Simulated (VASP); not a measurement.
# Zr6WSe2 (an interface model) in VASP: further runs

The runs below take Zr6WSe2 (an interface model) through single point, with PBEsol+D3(BJ).

Everything below comes from runs of VASP 6.6.1. Logs are shortened: lines on timing, memory, paths and dates and some standing lists are left out, and cuts for length are marked.

## 1. The cell of the first run

The cell holds layers of an interface, 9 atoms: a = 3.240 Å, b = 3.240 Å, c = 32.835 Å, α = 90.00°, β = 90.00°, γ = 120.00°.

## 2. Single point, PBEsol+D3(BJ)

The input, INCAR:

```
SYSTEM = Zr6WSe2
PREC     = Accurate       ! precision mode
ENCUT    = 400            ! plane-wave cutoff, eV
EDIFF    = 1E-6           ! SCF threshold, eV
ISMEAR   = 1              ! smearing method
SIGMA    = 0.1            ! smearing width, eV
LREAL    = .FALSE.        ! projectors in reciprocal space
LASPH    = .TRUE.         ! aspherical terms in the spheres
NELM     = 120            ! most SCF steps
ALGO     = Normal         ! electronic algorithm
ISIF     = 2              ! what is computed and relaxed
LWAVE    = .FALSE.        ! write WAVECAR
LCHARG   = .FALSE.        ! write CHGCAR
LDIPOL   = .TRUE.       
IDIPOL   = 3            
DIPOL    = 0.5 0.5 0.507
GGA      = PS             ! functional
IVDW     = 12             ! dispersion correction
NBANDS   = 59             ! bands
GGA_COMPAT= .FALSE.      
NELMDL   = -8
```

The input, KPOINTS:

```
Automatic mesh
0
G
  8 8 1
  0 0 0
```

The input, POSCAR:

```
Zr6WSe2
1.0
    3.2404358845      0.0000000000      0.0000000000
   -1.6202179422      2.8062997953      0.0000000000
    0.0000000000      0.0000000000     32.8345390580
Zr Se W
6 2 1
Direct
    0.6666666667      0.3333333333      0.2131901407
    0.3333333333      0.6666666667      0.2853121587
    0.6666666667      0.3333333333      0.3617456217
    0.3333333333      0.6666666667      0.4370392663
    0.6666666667      0.3333333333      0.5125831227
    0.3333333333      0.6666666667      0.5868793012
    0.3333333333      0.6666666667      0.6701676527
    0.3333333333      0.6666666667      0.7733743192
    1.0000000000      0.0000000000      0.7222969993
```

Potentials or basis: VASP PAW PBE potentials, release 64 (Zr_sv, Se, W_sv).

Command:

```console
$ cat potpaw_PBE.64/Zr_sv/POTCAR potpaw_PBE.64/Se/POTCAR potpaw_PBE.64/W_sv/POTCAR > POTCAR
$ mpirun -np 1 vasp_std > vasp.out
```

OUTCAR:

```text
SYSTEM = Zr6WSe2
   PREC = Accurate
   ENCUT = 400
   EDIFF = 1E-6
   ISMEAR = 1
   LREAL = .FALSE.
   LASPH = .TRUE.
   NELM = 120
   ISIF = 2
   GGA = PS
   IVDW = 12
   NELMDL = -8
 IVDW          = 12

 ion  position               nearest neighbor table
   1  0.667  0.333  0.213-   2 3.02   2 3.02   2 3.02
   2  0.333  0.667  0.285-   1 3.02   1 3.02   1 3.02   3 3.13   3 3.13   3 3.13
   3  0.667  0.333  0.362-   4 3.10   4 3.10   4 3.10   2 3.13   2 3.13   2 3.13
   4  0.333  0.667  0.437-   3 3.10   3 3.10   3 3.10   5 3.11   5 3.11   5 3.11
   5  0.667  0.333  0.513-   6 3.07   6 3.07   6 3.07   4 3.11   4 3.11   4 3.11
   6  0.333  0.667  0.587-   7 2.73   5 3.07   5 3.07   5 3.07
   7  0.333  0.667  0.670-   9 2.54   9 2.54   9 2.54   6 2.73
   8  0.333  0.667  0.773-   9 2.51   9 2.51   9 2.51
   9  0.000  0.000  0.722-   8 2.51   8 2.51   8 2.51   7 2.54   7 2.54   7 2.54

  LATTYP: Found a hexagonal cell.
 ALAT       =     3.2404358845
 C/A-ratio  =    10.1327538110

  Lattice vectors:

 A1 = (   3.2404358845,   0.0000000000,   0.0000000000)
 A2 = (  -1.6202179422,   2.8062997953,   0.0000000000)
 A3 = (   0.0000000000,   0.0000000000,  32.8345390580)

Analysis of symmetry for initial positions (statically):
=====================================================================
 Subroutine PRICEL returns:
 Original cell was already a primitive cell.

 Routine SETGRP: Setting up the symmetry group for a
 hexagonal supercell.

 Subroutine GETGRP returns: Found  6 space group operations
 (whereof  6 operations were pure point group operations)
 out of a pool of 24 trial point group operations.

The static configuration has the point symmetry C_3v.

Analysis of symmetry for dynamics (positions and initial velocities):
=====================================================================
 Subroutine PRICEL returns:
 Original cell was already a primitive cell.

 Routine SETGRP: Setting up the symmetry group for a
 hexagonal supercell.

 Subroutine GETGRP returns: Found  6 space group operations
 (whereof  6 operations were pure point group operations)
 out of a pool of 24 trial point group operations.

The dynamic configuration has the point symmetry C_3v.

 Subroutine INISYM returns: Found  6 space group operations
 (whereof  6 operations are pure point group operations),
 and found     1 'primitive' translations

----------------------------------------------------------------------------------------

                                     Primitive cell
[... 106 lines left out ...]
   EFERMI_NEDOS =   21; number of points for ismear=-14 and -15
   IALGO  =     38    algorithm
   IMIX   =      4    mixing-type and parameters
     AMIX     =   0.40;   BMIX     =  1.00
     AMIX_MAG =   1.60;   BMIX_MAG =  1.00
  volume/ion in A,a.u.               =      33.18       223.88
  Fermi-wavevector in a.u.,A,eV,Ry     =   1.129260  2.133992 17.350541  1.275229
  Thomas-Fermi vector in A             =   2.265953
   LORBIT       =      0    0 simple, 1 ext, 2 COOP (PROOUT), +10 PAW based schemes
   GGA     = PS    functional components
   LHFCALC =     F    Hartree Fock is set to
   AEXX    =    0.0000 exact exchange contribution
   IVDW    =    12    specifies the selected vdW correction
   LEPSILON=     F    determine dielectric tensor
   LRPA    =     F    only Hartree local field effects (RPA)
 non-spin polarized calculation
 Methfessel and Paxton  Order N= 1 SIGMA  =   0.10
  energy-cutoff  :      400.00
  volume of cell :      298.59
 maximum number of plane-waves:      5464
 NGX is ok and might be reduce to    24
   NGX = 11   NGY = 11   NGZ =107

 dipolmoment           0.000000      0.000000      0.006516 electrons x Angstroem

 number of electron      98.0000003 magnetization

 dipolmoment           0.000000      0.000000     -0.004771 electrons x Angstroem

 Free energy of the ion-electron system (eV)
  ---------------------------------------------------
  ext. energy  EPLUGINS =         0.00000000
  ---------------------------------------------------
  free energy    TOTEN  =       -76.26096020 eV

  energy without entropy =      -76.26423806  energy(sigma->0) =      -76.26205282

 E-fermi :   4.1645     XC(G=0):  -7.7747

 val. band max:        4.1519303121   @ k =   0.1250  -0.0000   0.0000
 cond. band min:       4.1788303534   @ k =   0.3750   0.0000   0.0000
 fundamental gap:      0.0269000413
 Fermi energy:         4.1644897930

 k-point     1 :       0.0000    0.0000    0.0000
  band No.  band energies     occupation
      1     -70.6584      2.00000
      2     -44.7131      2.00000
      3     -44.5753      2.00000
      4     -44.4851      2.00000
      5     -44.3959      2.00000
      6     -44.3055      2.00000
[... 609 lines left out ...]
     58       6.0727     -0.00000
     59       6.1052     -0.00000

------------------------ aborting loop because EDIFF is reached ----------------------------------------

 vacuum level on the upper side and lower side of the slab       (xc-potential included)        -0.299        -0.247

 Edisp (eV)   -4.33469

 E8    (eV) :    -3.1477

  FORCE on cell =-STRESS in cart. coord.  units (eV):
  Direction    XX          YY          ZZ          XY          YZ          ZX
  --------------------------------------------------------------------------------------
  -------------------------------------------------------------------------------------
  Total      -6.79274    -6.79274    -0.08707    -0.00000     0.00000     0.00000
  in kB     -36.44913   -36.44913    -0.46720    -0.00000     0.00000     0.00000
  external pressure =      -24.46 kB  Pullay stress =        0.00 kB

 VOLUME and BASIS-vectors are now :
 -----------------------------------------------------------------------------
  energy-cutoff  :      400.00
  volume of cell :      298.59
      direct lattice vectors                 reciprocal lattice vectors
     3.240435885  0.000000000  0.000000000     0.308600459  0.178170558  0.000000000
    -1.620217942  2.806299795  0.000000000     0.000000000  0.356341116  0.000000000
     0.000000000  0.000000000 32.834539058     0.000000000  0.000000000  0.030455734

 POSITION                                       TOTAL-FORCE (eV/Angst)
 -----------------------------------------------------------------------------------
      1.62022      0.93543      7.00000        -0.000000      0.000000      0.005746
     -0.00000      1.87087      9.36809         0.000000     -0.000000     -0.021603
      1.62022      0.93543     11.87775        -0.000000      0.000000      0.004697
     -0.00000      1.87087     14.34998         0.000000      0.000000      0.001639
      1.62022      0.93543     16.83043         0.000000      0.000000      0.010910
     -0.00000      1.87087     19.26991         0.000000      0.000000     -0.000207
     -0.00000      1.87087     22.00465        -0.000000     -0.000000     -0.043297
     -0.00000      1.87087     25.39339        -0.000000      0.000000      0.053849
      0.00000      0.00000     23.71629         0.000000     -0.000000     -0.011733
 -----------------------------------------------------------------------------------
    total drift:                                0.000000     -0.000000      0.000532

  FREE ENERGIE OF THE ION-ELECTRON SYSTEM (eV)
  ---------------------------------------------------
  free  energy   TOTEN  =       -80.5956458370 eV

  energy  without entropy=      -80.5989236964  energy(sigma->0) =      -80.59673846

 vacuum level on the upper side and lower side of the slab         8.158         8.198
```

stdout:

```text
POSCAR found type information on POSCAR ZrSeW
 POSCAR found :  3 types and       9 ions
 scaLAPACK will be used
 -----------------------------------------------------------------------------
|                                                                             |
|                                                                             |
|     You enforced a specific xc type in the INCAR file but a different       |
|     I HOPE YOU KNOW WHAT YOU ARE DOING!                                     |
|                                                                             |
 -----------------------------------------------------------------------------

 LDA part: xc-table for (Slater+PW92), standard interpolation
 POSCAR, INCAR and KPOINTS ok, starting setup
 FFT: planning ... GRIDC
 FFT: planning ... GRID_SOFT
 FFT: planning ... GRID
 WAVECAR not read
 entering main loop
```

It took 11 min on 1 thread of Intel Xeon 8259CL, shared host; peak memory 0.42 GiB.

What came out:

| Quantity | Value |
| --- | --- |
| Free energy | -80.5956 eV |
| Largest force | 0.054 eV/Å |
| Band gap on the k mesh | zero (bands 49 and 50 overlap by 0.92 eV) |
| Dispersion energy per atom | -0.482 eV |

Forces on the atoms (eV/Å):
```
Zr   0.000  0.000  0.006
Zr   0.000  0.000 -0.022
Zr   0.000  0.000  0.005
Zr   0.000  0.000  0.002
Zr   0.000  0.000  0.011
Zr   0.000  0.000  0.000
Se   0.000  0.000 -0.043
Se   0.000  0.000  0.054
W    0.000  0.000 -0.012
```

Caveat: the PAW data sets were made with another functional, which shifts forces and pressure a little; spin-orbit coupling is left out, which moves the levels of the heavy elements.

## 3. Single point, PBEsol+D3(BJ)

The input, INCAR:

```
PREC = Accurate ; ENCUT = 400
EDIFF = 1E-6 ; ISMEAR = 1
SIGMA = 0.1 ; LREAL = False
LASPH = True ; NELM = 120
ALGO = Normal ; ISIF = 2
LWAVE = False ; LCHARG = False
LDIPOL = True ; IDIPOL = 3
DIPOL = 0.5 0.5 0.507 ; GGA = PS
IVDW = 12 ; NBANDS = 59
GGA_COMPAT = False ; NELMDL = -8
```

The input, KPOINTS:

```
Automatic mesh
0
Gamma
  12 12 1
```

The input, POSCAR:

```
Zr6WSe2
1.0
    3.2404358845      0.0000000000      0.0000000000
   -1.6202179422      2.8062997953      0.0000000000
    0.0000000000      0.0000000000     32.8345390580
Zr Se W
6 2 1
Direct
    0.6666666667      0.3333333333      0.2131901407
    0.3333333333      0.6666666667      0.2848930031
    0.6666666667      0.3333333333      0.3616406678
    0.3333333333      0.6666666667      0.4369422285
    0.6666666667      0.3333333333      0.5122500322
    0.3333333333      0.6666666667      0.5862708495
    0.3333333333      0.6666666667      0.6695929547
    0.3333333333      0.6666666667      0.7727437717
    1.0000000000      0.0000000000      0.7216915164
```

Potentials or basis: VASP PAW PBE potentials, release 64 (Zr_sv, Se, W_sv).

Command:

```console
$ cat potpaw_PBE.64/Zr_sv/POTCAR potpaw_PBE.64/Se/POTCAR potpaw_PBE.64/W_sv/POTCAR > POTCAR
$ mpirun -np 1 vasp_std > vasp.out
```

OUTCAR:

```text
PREC = Accurate
   ENCUT = 400
   EDIFF = 1E-6
   ISMEAR = 1
   LREAL = False
   LASPH = True
   NELM = 120
   ISIF = 2
   GGA = PS
   IVDW = 12
   NELMDL = -8
 IVDW          = 12

 ion  position               nearest neighbor table
   1  0.667  0.333  0.213-   2 3.01   2 3.01   2 3.01
   2  0.333  0.667  0.285-   1 3.01   1 3.01   1 3.01   3 3.14   3 3.14   3 3.14
   3  0.667  0.333  0.362-   4 3.10   4 3.10   4 3.10   2 3.14   2 3.14   2 3.14
   4  0.333  0.667  0.437-   3 3.10   3 3.10   3 3.10   5 3.10   5 3.10   5 3.10
   5  0.667  0.333  0.512-   6 3.07   6 3.07   6 3.07   4 3.10   4 3.10   4 3.10
   6  0.333  0.667  0.586-   7 2.74   5 3.07   5 3.07   5 3.07
   7  0.333  0.667  0.670-   9 2.54   9 2.54   9 2.54   6 2.74
   8  0.333  0.667  0.773-   9 2.51   9 2.51   9 2.51
   9  0.000  0.000  0.722-   8 2.51   8 2.51   8 2.51   7 2.54   7 2.54   7 2.54

  LATTYP: Found a hexagonal cell.
 ALAT       =     3.2404358845
 C/A-ratio  =    10.1327538110

  Lattice vectors:

 A1 = (   3.2404358845,   0.0000000000,   0.0000000000)
 A2 = (  -1.6202179422,   2.8062997953,   0.0000000000)
 A3 = (   0.0000000000,   0.0000000000,  32.8345390580)

Analysis of symmetry for initial positions (statically):
=====================================================================
 Subroutine PRICEL returns:
 Original cell was already a primitive cell.

 Routine SETGRP: Setting up the symmetry group for a
 hexagonal supercell.

 Subroutine GETGRP returns: Found  6 space group operations
 (whereof  6 operations were pure point group operations)
 out of a pool of 24 trial point group operations.

The static configuration has the point symmetry C_3v.

Analysis of symmetry for dynamics (positions and initial velocities):
=====================================================================
 Subroutine PRICEL returns:
 Original cell was already a primitive cell.

 Routine SETGRP: Setting up the symmetry group for a
 hexagonal supercell.

 Subroutine GETGRP returns: Found  6 space group operations
 (whereof  6 operations were pure point group operations)
 out of a pool of 24 trial point group operations.

[... 148 lines left out ...]

 number of electron      98.0000003 magnetization

 dipolmoment           0.000000      0.000000     -0.001210 electrons x Angstroem

 Free energy of the ion-electron system (eV)
  ---------------------------------------------------
  ext. energy  EPLUGINS =         0.00000000
  ---------------------------------------------------
  free energy    TOTEN  =       -76.25199061 eV

  energy without entropy =      -76.26049061  energy(sigma->0) =      -76.25482394

 E-fermi :   4.1568     XC(G=0):  -7.7695

 val. band max:        4.1529782572   @ k =   0.0833   0.0833   0.0000
 cond. band min:       4.1667132928   @ k =   0.0833   0.0833   0.0000
 fundamental gap:      0.0137350356
 Fermi energy:         4.1568380154

 k-point     1 :       0.0000    0.0000    0.0000
  band No.  band energies     occupation
      1     -70.6445      2.00000
      2     -44.7049      2.00000
      3     -44.5617      2.00000
      4     -44.4679      2.00000
      5     -44.3724      2.00000
      6     -44.2815      2.00000
[... 1167 lines left out ...]
     58       6.1692      0.00000
     59       6.3249      0.00000

------------------------ aborting loop because EDIFF is reached ----------------------------------------

 vacuum level on the upper side and lower side of the slab       (xc-potential included)        -0.264        -0.281

 Edisp (eV)   -4.33792

 E8    (eV) :    -3.1501

  FORCE on cell =-STRESS in cart. coord.  units (eV):
  Direction    XX          YY          ZZ          XY          YZ          ZX
  --------------------------------------------------------------------------------------
  -------------------------------------------------------------------------------------
  Total      -6.65311    -6.65311    -0.20669    -0.00000     0.00000     0.00000
  in kB     -35.69990   -35.69990    -1.10910    -0.00000     0.00000     0.00000
  external pressure =      -24.17 kB  Pullay stress =        0.00 kB

 VOLUME and BASIS-vectors are now :
 -----------------------------------------------------------------------------
  energy-cutoff  :      400.00
  volume of cell :      298.59
      direct lattice vectors                 reciprocal lattice vectors
     3.240435885  0.000000000  0.000000000     0.308600459  0.178170558  0.000000000
    -1.620217942  2.806299795  0.000000000     0.000000000  0.356341116  0.000000000
     0.000000000  0.000000000 32.834539058     0.000000000  0.000000000  0.030455734

 POSITION                                       TOTAL-FORCE (eV/Angst)
 -----------------------------------------------------------------------------------
      1.62022      0.93543      7.00000        -0.000000      0.000000      0.008746
     -0.00000      1.87087      9.35433        -0.000000      0.000000     -0.000043
      1.62022      0.93543     11.87430         0.000000     -0.000000     -0.000840
     -0.00000      1.87087     14.34680         0.000000     -0.000000     -0.001271
      1.62022      0.93543     16.81949        -0.000000      0.000000     -0.001782
     -0.00000      1.87087     19.24993         0.000000     -0.000000     -0.004322
     -0.00000      1.87087     21.98578         0.000000     -0.000000     -0.054758
     -0.00000      1.87087     25.37269         0.000000      0.000000      0.063379
      0.00000      0.00000     23.69641         0.000000      0.000000     -0.009110
 -----------------------------------------------------------------------------------
    total drift:                                0.000000     -0.000000      0.000507

  FREE ENERGIE OF THE ION-ELECTRON SYSTEM (eV)
  ---------------------------------------------------
  free  energy   TOTEN  =       -80.5899144238 eV

  energy  without entropy=      -80.5984144165  energy(sigma->0) =      -80.59274775

 vacuum level on the upper side and lower side of the slab         8.143         8.119
```

OSZICAR:

```text
N       E                     dE             d eps       ncg     rms          rms(c)
DAV:   1     0.925808008868E+03    0.92581E+03   -0.46881E+04  2626   0.130E+03
DAV:   2     0.117971246650E+02   -0.91401E+03   -0.89243E+03  2539   0.422E+02
DAV:   3    -0.690435366942E+02   -0.80841E+02   -0.78448E+02  3508   0.920E+01
[... 43 lines left out ...]
DAV:  47    -0.762519825000E+02   -0.33838E-05   -0.39830E-06  2036   0.494E-03    0.521E-03
DAV:  48    -0.762519860174E+02   -0.35174E-05   -0.43325E-06  1868   0.532E-03    0.366E-03
DAV:  49    -0.762519881020E+02   -0.20846E-05   -0.91575E-07  1577   0.256E-03    0.253E-03
DAV:  50    -0.762519898030E+02   -0.17010E-05   -0.50687E-07  1434   0.210E-03    0.222E-03
DAV:  51    -0.762519906136E+02   -0.81063E-06   -0.22432E-07  1370   0.132E-03
   1 F= -.80589914E+02 E0= -.80592748E+02  d E =0.849999E-02
```

stdout:

```text
POSCAR found type information on POSCAR ZrSeW
 POSCAR found :  3 types and       9 ions
 scaLAPACK will be used
 -----------------------------------------------------------------------------
|                                                                             |
|                                                                             |
|     You enforced a specific xc type in the INCAR file but a different       |
|     I HOPE YOU KNOW WHAT YOU ARE DOING!                                     |
|                                                                             |
 -----------------------------------------------------------------------------

 LDA part: xc-table for (Slater+PW92), standard interpolation
 POSCAR, INCAR and KPOINTS ok, starting setup
 FFT: planning ... GRIDC
 FFT: planning ... GRID_SOFT
 FFT: planning ... GRID
 WAVECAR not read
 entering main loop
```

It took 19 min on 1 thread of Intel Xeon 8259CL, shared host; peak memory 0.48 GiB.

What came out:

| Item | Value |
| --- | --- |
| Free energy | -80.5899 eV |
| Largest force | 0.063 eV/Å |
| Band gap on the k mesh | zero (bands 49 and 50 overlap by 0.99 eV) |
| Dispersion energy per atom | -0.482 eV |

Forces in eV/Å, atoms in the order of the input:
```
Zr   0.000  0.000  0.009
Zr   0.000  0.000  0.000
Zr   0.000  0.000 -0.001
Zr   0.000  0.000 -0.001
Zr   0.000  0.000 -0.002
Zr   0.000  0.000 -0.004
Se   0.000  0.000 -0.055
Se   0.000  0.000  0.063
W    0.000  0.000 -0.009
```

Caveat: the PAW data sets were made with another functional, which shifts forces and pressure a little; spin-orbit coupling is left out, which moves the levels of the heavy elements.

The gap in the log of VASP goes by the Fermi energy; the results here count the filled bands.